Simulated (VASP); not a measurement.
# Al (I4/mmm) in VASP: further runs

Runs on Al. Level: r2SCAN. Tasks: single point.

All numbers are computed with VASP 6.6.1; they aren't measurements. Logs are shortened: lines on timing, memory, paths and dates and some standing lists are left out, and cuts for length are marked.

## (1) The cell of the first run

It takes space group I4/mmm (No. 139, tetragonal). Conventional cell: a = 2.748 Å, b = 2.748 Å, c = 4.372 Å, α = 90.00°, β = 90.00°, γ = 90.00°. Al (site symmetry 4/mmm) has 12 Al at 2.75 to 2.92 Å within 3.6 Å.

## (2) Single point, r2SCAN (strain -0.040 along x and y, +0.080 along z)

POSCAR reads:

```
Al
1.0
    0.0000000000      1.9430208000      2.1858984000
    1.9430208000      0.0000000000      2.1858984000
    1.9430208000      1.9430208000      0.0000000000
Al
1
Direct
    0.0000000000      0.0000000000      0.0000000000
```

INCAR.step1 reads:

```
SYSTEM = Al
ALGO = Normal
EDIFF = 1E-4
ENCUT = 520
GGA = PE
ISMEAR = 0
LASPH = .True.
LCHARG = .False.
LREAL = .False.
LWAVE = .True.
NBANDS = 8
NELM = 60
PREC = Accurate
SIGMA = 0.15
```

INCAR.step2 reads:

```
SYSTEM = Al
ALGO = Normal
EDIFF = 1E-7
ENCUT = 520
ISIF = 2
ISMEAR = 0
ISTART = 1
LASPH = .True.
LCHARG = .True.
LELF = .True.
LMIXTAU = .True.
LREAL = .False.
LVHAR = .True.
LWAVE = .False.
METAGGA = R2SCAN
NBANDS = 8
NELM = 60
PREC = Accurate
SIGMA = 0.15
```

KPOINTS reads:

```
k-points
0
Gamma
  20 20 20
  0 0 0
```

Potentials or basis: VASP PAW PBE potentials, release 64 (Al).

Started as:

```sh
$ cat potpaw_PBE.64/Al/POTCAR > POTCAR
$ cp INCAR.step1 INCAR
$ mpirun -np 1 vasp_std > vasp.out
$ cp INCAR.step2 INCAR
$ mpirun -np 1 vasp_std > vasp.out
```

OUTCAR:

```text
SYSTEM = Al
   EDIFF = 1E-7
   ENCUT = 520
   ISIF = 2
   ISMEAR = 0
   ISTART = 1
   LASPH = .True.
   LREAL = .False.
   METAGGA = R2SCAN
   NELM = 60
   PREC = Accurate

 ion  position               nearest neighbor table
   1  0.000  0.000  0.000-

  LATTYP: Found a body centered tetragonal cell.
 ALAT       =     2.7478463673
 C/A-ratio  =     1.5909902577

  Lattice vectors:

 A1 = (  -1.9430208000,   0.0000000000,   2.1858984000)
 A2 = (   1.9430208000,   0.0000000000,   2.1858984000)
 A3 = (   0.0000000000,   1.9430208000,  -2.1858984000)

Analysis of symmetry for initial positions (statically):
=====================================================================
 Subroutine PRICEL returns:
 Original cell was already a primitive cell.

 Routine SETGRP: Setting up the symmetry group for a
 body centered tetragonal supercell.

 Subroutine GETGRP returns: Found 16 space group operations
 (whereof 16 operations were pure point group operations)
 out of a pool of 16 trial point group operations.

The static configuration has the point symmetry D_4h.

Analysis of symmetry for dynamics (positions and initial velocities):
=====================================================================
 Subroutine PRICEL returns:
 Original cell was already a primitive cell.

 Routine SETGRP: Setting up the symmetry group for a
 body centered tetragonal supercell.

 Subroutine GETGRP returns: Found 16 space group operations
 (whereof 16 operations were pure point group operations)
 out of a pool of 16 trial point group operations.

The dynamic configuration has the point symmetry D_4h.

 Subroutine INISYM returns: Found 16 space group operations
 (whereof 16 operations are pure point group operations),
 and found     1 'primitive' translations

----------------------------------------------------------------------------------------

                                     Primitive cell

  volume of cell :      16.5050

  direct lattice vectors                    reciprocal lattice vectors
     0.000000000  1.943020800  2.185898400    -0.257331265  0.257331265  0.228738902
     1.943020800  0.000000000  2.185898400     0.257331265 -0.257331265  0.228738902
     1.943020800  1.943020800  0.000000000     0.257331265  0.257331265 -0.228738902

  length of vectors
     2.924633591  2.924633591  2.747846367     0.429837463  0.429837463  0.429837463

  position of ions in fractional coordinates (direct lattice)
[... 73 lines left out ...]
   LSORBIT =      F    spin-orbit coupling
   LASPH  =      T    aspherical Exc in radial PAW
   ENCUT  =  520.0 eV  38.22 Ry    6.18 a.u.   5.44  5.44  5.11*2*pi/ulx,y,z
   NELM   =     60;   NELMIN=  2; NELMDL=  0     # of ELM steps
   EDIFF  = 0.1E-06   stopping-criterion for ELM
   LREAL  =      F    real-space projection
   EDIFFG = 0.1E-05   stopping-criterion for IOM
   NSW    =      0    number of steps for IOM
   IBRION =     -1    ionic relax: 0-MD 1-quasi-New 2-CG
   NFREE  =      0    steps in history (QN), initial steepest desc. (CG)
   ISIF   =      2    stress and relaxation
   ISYM   =      2    0-nonsym 1-usesym 2-fastsym
   POTIM  = 0.5000    time-step for ionic-motion
   TEBEG  =    0.0;   TEEND  =   0.0 temperature during run
   PSTRESS=    0.0 pullay stress
   NELECT =       3.0000    total number of electrons
   NUPDOWN=      -1.0000    fix difference up-down
   EMIN   =  10.00;   EMAX   =-10.00  energy-range for DOS
   EFERMI =   0.00;   METHOD = LEGACY
   ISMEAR =     0;   SIGMA  =   0.15  broadening in eV -4-tet -1-fermi 0-gaus
   EFERMI_NEDOS =   21; number of points for ismear=-14 and -15
   IALGO  =     38    algorithm
   IMIX   =      4    mixing-type and parameters
     AMIX     =   0.40;   BMIX     =  1.00
     AMIX_MAG =   1.60;   BMIX_MAG =  1.00
  volume/ion in A,a.u.               =      16.50       111.38
  Fermi-wavevector in a.u.,A,eV,Ry     =   0.927350  1.752437 11.700709  0.859978
  Thomas-Fermi vector in A             =   2.053410
   LORBIT       =      0    0 simple, 1 ext, 2 COOP (PROOUT), +10 PAW based schemes
   METAGGA = R2SCAN    functional components
   LHFCALC =     F    Hartree Fock is set to
   AEXX    =    0.0000 exact exchange contribution
   IVDW    =     0    specifies the selected vdW correction
   LEPSILON=     F    determine dielectric tensor
   LRPA    =     F    only Hartree local field effects (RPA)
 non-spin polarized calculation
 Gauss-broadening in eV      SIGMA  =   0.15
  energy-cutoff  :      520.00
  volume of cell :       16.50
 maximum number of plane-waves:       464
 NGX is ok and might be reduce to    24

 number of electron       3.0000000 magnetization

 Free energy of the ion-electron system (eV)
  ---------------------------------------------------
  ext. energy  EPLUGINS =         0.00000000
  ---------------------------------------------------
  free energy    TOTEN  =        -6.69846671 eV

  energy without entropy =       -6.69344916  energy(sigma->0) =       -6.69595793

 E-fermi :   7.9860     XC(G=0): -10.9088

 val. band max:        7.9743258796   @ k =  -0.4500   0.2500   0.2000
 cond. band min:       7.9881927134   @ k =  -0.4500   0.0000   0.4000
 fundamental gap:      0.0138668338
 Fermi energy:         7.9860136579

 k-point     1 :       0.0000    0.0000    0.0000
  band No.  band energies     occupation
      1      -3.8270      2.00000
      2      20.5633      0.00000
      3      21.9988      0.00000
      4      21.9988      0.00000
      5      23.2050      0.00000
      6      23.2050      0.00000
      7      23.4676      0.00000
      8      25.2221      0.00000
[... 243 lines left out ...]
 k-point    24 :      -0.3500    0.0500    0.0000
  band No.  band energies     occupation
      1       0.1942      2.00000
      2       7.3377      2.00000
      3      16.3772      0.00000
      4      21.0088      0.00000
      5      21.8394      0.00000
      6      22.6323      0.00000
      7      24.7136      0.00000
      8      26.1123      0.00000

 [... further k-points ...]
[... 5 lines left out ...]
  --------------------------------------------------------------------------------------
  -------------------------------------------------------------------------------------
  Total        0.0837643      0.0837643     -0.8293796      0.0000000      0.0000000     -0.0000000
  in kB        8.1311975      8.1311975    -80.5098581      0.0000000      0.0000000     -0.0000000
  external PRESSURE =     -21.4158210 kB  Pullay stress =       0.0000000 kB

 VOLUME and BASIS-vectors are now :
 -----------------------------------------------------------------------------
  energy-cutoff  :      520.00
  volume of cell :       16.50
      direct lattice vectors                 reciprocal lattice vectors
     0.000000000  1.943020800  2.185898400    -0.257331265  0.257331265  0.228738902
     1.943020800  0.000000000  2.185898400     0.257331265 -0.257331265  0.228738902
     1.943020800  1.943020800  0.000000000     0.257331265  0.257331265 -0.228738902

 POSITION                                       TOTAL-FORCE (eV/Angst)
 -----------------------------------------------------------------------------------
      0.00000      0.00000      0.00000        -0.000000      0.000000      0.000000
 -----------------------------------------------------------------------------------
    total drift:                                0.000000     -0.000000     -0.000000

  FREE ENERGIE OF THE ION-ELECTRON SYSTEM (eV)
  ---------------------------------------------------
  free  energy   TOTEN  =        -6.6984667060 eV

  energy  without entropy=       -6.6934491594  energy(sigma->0) =       -6.69595793
```

OSZICAR.step1:

```text
N       E                     dE             d eps       ncg     rms          rms(c)
DAV:   1    -0.232651944424E+01   -0.23265E+01   -0.84779E+02 10264   0.203E+02
DAV:   2    -0.373406065751E+01   -0.14075E+01   -0.13452E+01 14360   0.187E+01
DAV:   3    -0.374111170504E+01   -0.70510E-02   -0.70439E-02 13216   0.148E+00
DAV:   4    -0.374112919837E+01   -0.17493E-04   -0.17494E-04 15616   0.661E-02
DAV:   5    -0.374112924417E+01   -0.45794E-07   -0.46658E-07 13408   0.192E-03    0.129E+00
DAV:   6    -0.372868288633E+01    0.12446E-01   -0.16634E-03 12832   0.190E-01    0.752E-01
DAV:   7    -0.371966891146E+01    0.90140E-02   -0.49169E-03 12784   0.308E-01    0.146E-01
DAV:   8    -0.371966492096E+01    0.39905E-05   -0.15511E-05 13968   0.283E-02
   1 F= -.37196649E+01 E0= -.37170926E+01  d E =-.514457E-02
```

It took 3 min on 1 thread of AMD EPYC 9R45 (Zen 5), shared host; peak memory 0.16 GiB.

What came out:

```yaml
Free_energy: -6.6985 eV
Pressure: -2.1 GPa
Band_gap_on_the_k_mesh: zero (an odd number of electrons rules out a gap without spin polarisation)
```

Stress tensor (GPa, compression positive):
```
 0.81  0.00  0.00
 0.00  0.81  0.00
 0.00  0.00 -8.05
```

Caveat: the cell differs from its parent crystal (strain -0.040 along x and y, +0.080 along z); the stress differs along the axes, from -8 to 1 GPa; the PAW data sets were made with another functional, which shifts forces and pressure a little.

[end of part 1 of 3]

The gap in the log of VASP goes by the Fermi energy; the results here count the filled bands.